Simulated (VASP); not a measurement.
Runs of VASP 6.6.1 on MoS2. The structure is that of space group P-3m1 (No. 164), or close to it. The cells are those of the table. 

```csv
cell,gap on the mesh (eV),pressure (GPa),largest force (eV/Å)
"a = 3.162, b = 3.162, c = 6.184 Å, angles 90.0, 90.0, 120.0°, 3 atoms",none,5.7,1.09
"a = 3.249, b = 3.249, c = 6.354 Å, angles 90.0, 90.0, 120.0°, 3 atoms",none,(a),0.28
"a = 3.227, b = 3.227, c = 6.312 Å, angles 90.0, 90.0, 120.0°, 3 atoms",none,-3.3,0.02
"a = 3.270, b = 3.270, c = 6.396 Å, angles 90.0, 90.0, 120.0°, 3 atoms",none,-7.8,0.56
```

Alike in all rows: task single point; level PBEsol; potentials or basis VASP PAW PBE potentials, release 64 (Mo_sv, S); no spin polarisation; k mesh 10 × 10 × 5; cutoff (eV) 500; smearing fermi-dirac 0.1 eV.

Estimate the missing entries.

(a) -5.7.

Caveats: the PAW data sets were made with another functional, which shifts forces and pressure a little; this functional lacks dispersion, which binds layers or chains, so the pressure and a relaxed spacing across them are unreliable; the cell stands under tension (at least some runs); the stress differs along the axes, from 4 to 9 GPa (at least some runs).

A k mesh can miss the band edges, and the runs leave out spin-orbit coupling on Mo.

A gap of «none» marks levels without a gap at the run's occupations.

Time and hardware: 4 timed runs behind this (PBEsol single point; inputs of 3 atoms) took 20 to 36 s of wall time each, on one MPI rank of Intel Xeon (Emerald Rapids) or Intel Xeon 8481C. Launch command: `mpirun -np 1 vasp_std > vasp.out`. The hosts were shared, so the times are rough.
